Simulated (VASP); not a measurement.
# F (Fd-3m) in VASP: a series of runs, part 2 of 2

VASP 6.6.1. The steps go on from the part before.

### 4 Electric field gradients, PBE (volume scaled by 1.02)

INCAR reads:

```
SYSTEM = F
ALGO     = Normal         ! electronic algorithm
EDIFF    = 1E-8           ! SCF threshold, eV
ENCUT    = 520            ! plane-wave cutoff, eV
GGA      = PE             ! functional
ISIF     = 2              ! what is computed and relaxed
ISMEAR   = -1             ! smearing method
LASPH    = .TRUE.         ! aspherical terms in the spheres
LCHARG   = .FALSE.        ! write CHGCAR
LEFG     = .TRUE.       
LREAL    = .FALSE.        ! projectors in reciprocal space
LWAVE    = .FALSE.        ! write WAVECAR
NBANDS   = 14             ! bands
NELM     = 100            ! most SCF steps
PREC     = Accurate       ! precision mode
SIGMA    = 0.05           ! smearing width, eV
```

KPOINTS reads:

```
k-points
0
G
  16 16 16
  0 0 0
```

POSCAR reads:

```
F
1.0
    0.0000000000      2.4532206436      2.4532206436
    2.4532206436      0.0000000000      2.4532206436
    2.4532206436      2.4532206436      0.0000000000
F
2
Direct
    0.0000000000      0.0000000000      0.0000000000
    0.2500000000      0.2500000000      0.2500000000
```

Potentials or basis: VASP PAW PBE potentials, release 64 (F).

Command:

```console
$ cat potpaw_PBE.64/F/POTCAR > POTCAR
$ mpirun -np 1 vasp_std > vasp.out
```

OUTCAR:

```text
SYSTEM = F
   EDIFF = 1E-8
   ENCUT = 520
   GGA = PE
   ISIF = 2
   ISMEAR = -1
   LASPH = .TRUE.
   LREAL = .FALSE.
   NELM = 100
   PREC = Accurate

 ion  position               nearest neighbor table
   1  0.000  0.000  0.000-
   2  0.250  0.250  0.250-

  LATTYP: Found a face centered cubic cell.
 ALAT       =     4.9064412872

  Lattice vectors:

 A1 = (   0.0000000000,   2.4532206436,   2.4532206436)
 A2 = (   2.4532206436,   0.0000000000,   2.4532206436)
 A3 = (   2.4532206436,   2.4532206436,   0.0000000000)

Analysis of symmetry for initial positions (statically):
=====================================================================
 Subroutine PRICEL returns:
 Original cell was already a primitive cell.

 Routine SETGRP: Setting up the symmetry group for a
 face centered cubic supercell.

 Subroutine GETGRP returns: Found 48 space group operations
 (whereof 24 operations were pure point group operations)
 out of a pool of 48 trial point group operations.

The static configuration has the point symmetry T_d .
 The point group associated with its full space group is O_h .

Analysis of symmetry for dynamics (positions and initial velocities):
=====================================================================
 Subroutine PRICEL returns:
 Original cell was already a primitive cell.

 Routine SETGRP: Setting up the symmetry group for a
 face centered cubic supercell.

 Subroutine GETGRP returns: Found 48 space group operations
 (whereof 24 operations were pure point group operations)
 out of a pool of 48 trial point group operations.

The dynamic configuration has the point symmetry T_d .
 The point group associated with its full space group is O_h .

 Subroutine INISYM returns: Found 48 space group operations
 (whereof 24 operations are pure point group operations),
 and found     1 'primitive' translations

----------------------------------------------------------------------------------------

                                     Primitive cell

  volume of cell :      29.5284

  direct lattice vectors                    reciprocal lattice vectors
     0.000000000  2.453220644  2.453220644    -0.203813710  0.203813710  0.203813710
     2.453220644  0.000000000  2.453220644     0.203813710 -0.203813710  0.203813710
     2.453220644  2.453220644  0.000000000     0.203813710  0.203813710 -0.203813710

  length of vectors
     3.469377906  3.469377906  3.469377906     0.353015700  0.353015700  0.353015700

  position of ions in fractional coordinates (direct lattice)
     0.000000000  0.000000000  0.000000000
     0.250000000  0.250000000  0.250000000

  ion indices of the primitive-cell ions
   primitive index   ion index
                 1           1
                 2           2

----------------------------------------------------------------------------------------

 KPOINTS: k-points

Automatic generation of k-mesh.
[... 83 lines left out ...]
   IALGO  =     38    algorithm
   IMIX   =      4    mixing-type and parameters
     AMIX     =   0.40;   BMIX     =  1.00
     AMIX_MAG =   1.60;   BMIX_MAG =  1.00
  volume/ion in A,a.u.               =      14.76        99.63
  Fermi-wavevector in a.u.,A,eV,Ry     =   1.276549  2.412328 22.171754  1.629578
  Thomas-Fermi vector in A             =   2.409199
   LORBIT       =      0    0 simple, 1 ext, 2 COOP (PROOUT), +10 PAW based schemes
   GGA     = PE    functional components
   LHFCALC =     F    Hartree Fock is set to
   AEXX    =    0.0000 exact exchange contribution
   IVDW    =     0    specifies the selected vdW correction
   LEPSILON=     F    determine dielectric tensor
   LRPA    =     F    only Hartree local field effects (RPA)
 non-spin polarized calculation
  energy-cutoff  :      520.00
  volume of cell :       29.53
 maximum number of plane-waves:       821
 NGX is ok and might be reduce to    28
   NGX = 13   NGY = 13   NGZ = 13

 number of electron      14.0000018 magnetization

 Free energy of the ion-electron system (eV)
  ---------------------------------------------------
  ext. energy  EPLUGINS =         0.00000000
  ---------------------------------------------------
  free energy    TOTEN  =        -1.92759432 eV

  energy without entropy =       -1.87316734  energy(sigma->0) =       -1.90038083

 E-fermi :  -5.0961     XC(G=0):  -8.0348

 val. band max:       -5.0991917085   @ k =  -0.3750   0.1250   0.0000
 cond. band min:      -5.0946028815   @ k =  -0.1875   0.2500   0.0625
 fundamental gap:      0.0045888270
 Fermi energy:        -5.0960875277

 k-point     1 :       0.0000    0.0000    0.0000
  band No.  band energies     occupation
      1     -26.9495      2.00000
      2     -24.2832      2.00000
      3      -7.5009      2.00000
      4      -7.5009      2.00000
      5      -7.5009      2.00000
      6      -5.7743      2.00000
      7      -5.7743      2.00000
      8      -5.7743      2.00000
      9       4.8707      0.00000
     10      19.0020      0.00000
     11      19.0020      0.00000
     12      19.0020      0.00000
     13      20.2670      0.00000
     14      20.2676      0.00000
[... 377 lines left out ...]
      1     -26.9003      2.00000
      2     -24.3386      2.00000
      3      -7.6079      2.00000
      4      -7.5372      2.00000
      5      -7.5330      2.00000
      6      -5.7823      2.00000
      7      -5.7390      1.99999
      8      -5.6743      1.99998
      9       5.1304      0.00000
     10      17.3961      0.00000
     11      18.1095      0.00000
     12      18.3137      0.00000
     13      20.3548      0.00000
     14      20.4436      0.00000

 [... further k-points ...]

------------------------ aborting loop because EDIFF is reached ----------------------------------------

  FORCE on cell =-STRESS in cart. coord.  units (eV):
  Direction    XX          YY          ZZ          XY          YZ          ZX
  --------------------------------------------------------------------------------------
  -------------------------------------------------------------------------------------
  Total       -0.2362816     -0.2362816     -0.2362816     -0.0000000     -0.0000000      0.0000000
  in kB      -12.8203729    -12.8203729    -12.8203729     -0.0000000     -0.0000000      0.0000000
  external PRESSURE =     -12.8203729 kB  Pullay stress =       0.0000000 kB

 VOLUME and BASIS-vectors are now :
 -----------------------------------------------------------------------------
  energy-cutoff  :      520.00
  volume of cell :       29.53
      direct lattice vectors                 reciprocal lattice vectors
     0.000000000  2.453220644  2.453220644    -0.203813710  0.203813710  0.203813710
     2.453220644  0.000000000  2.453220644     0.203813710 -0.203813710  0.203813710
     2.453220644  2.453220644  0.000000000     0.203813710  0.203813710 -0.203813710

 POSITION                                       TOTAL-FORCE (eV/Angst)
 -----------------------------------------------------------------------------------
      0.00000      0.00000      0.00000        -0.000000     -0.000000     -0.000000
      1.22661      1.22661      1.22661         0.000000      0.000000      0.000000
 -----------------------------------------------------------------------------------
    total drift:                                0.000000      0.000000      0.000000

  FREE ENERGIE OF THE ION-ELECTRON SYSTEM (eV)
  ---------------------------------------------------
  free  energy   TOTEN  =        -1.9275943197 eV

  energy  without entropy=       -1.8731673398  energy(sigma->0) =       -1.90038083

 Electric field gradients (V/A^2)
---------------------------------------------------------------------
 ion       V_xx      V_yy      V_zz      V_xy      V_xz      V_yz
---------------------------------------------------------------------
   1      -0.000    -0.000     0.000    -0.005    -0.005    -0.005
   2      -0.000    -0.000     0.000    -0.005    -0.005    -0.005
---------------------------------------------------------------------

 Electric field gradients after diagonalization (V/A^2)
 (convention: |V_zz| > |V_xx| > |V_yy|)
----------------------------------------------------------------------
 ion       V_xx      V_yy      V_zz     asymmetry (V_yy - V_xx)/ V_zz
----------------------------------------------------------------------
   1       0.005     0.005    -0.009       0.000
   2       0.005     0.005    -0.009       0.000
----------------------------------------------------------------------

           NMR quadrupolar parameters

 Cq : quadrupolar parameter    Cq=e*Q*V_zz/h
 eta: asymmetry parameters     (V_yy - V_xx)/ V_zz
 Q  : nuclear electric quadrupole moment in mb (millibarn)
----------------------------------------------------------------------
 ion       Cq(MHz)       eta       Q (mb)
----------------------------------------------------------------------
   1      -0.000       0.000       1.000
   2      -0.000       0.000       1.000
----------------------------------------------------------------------
```

It took 64 s on 1 thread of AMD EPYC 7R43 (Zen 3), shared host; peak memory 0.13 GiB.

What came out:

```
Free energy            : -1.9276 eV
Pressure               : -1.3 GPa
Band gap on the k mesh : zero (band 7 reaches -4.85 eV, above the bottom of band 8 at -5.77 eV)
```

Levels at points of the mesh, in eV from the Fermi level:
```
           k point  band 3  band 4  band 5  band 6  band 7  band 8  band 9  band 10  band 11  band 12
(0.00, 0.00, 0.00)   -2.40   -2.40   -2.40   -0.68   -0.68   -0.68    9.97    24.10    24.10    24.10
(0.50, 0.00, 0.00)   -3.20   -2.84   -2.84   -0.26   -0.23   -0.23   13.78    15.73    21.20    21.20
(0.50, 0.50, 0.00)   -3.35   -3.35   -1.75   -1.75    0.25    0.25   14.74    14.74    21.96    21.96
```

Caveat: without QUAD_EFG the Cq values of the log hold for a quadrupole moment of 1 mb, not for the nuclei.

### 5 Overview

```csv
cell,gap on the mesh (eV),pressure (GPa)
"a = 3.400 Å, angles 60.0°, 2 atoms",none,1.2
"a = 3.447 Å, angles 60.0°, 2 atoms",none,-0.6
"a = 3.469 Å, angles 60.0°, 2 atoms",none,-1.3
```

Alike in all rows: task electric field gradients; level PBE; potentials or basis VASP PAW PBE potentials, release 64 (F); no spin polarisation; k mesh 16 × 16 × 16; cutoff (eV) 520; smearing fermi-dirac 0.05 eV.

Absolute energies hang on the potentials; compare differences alone.
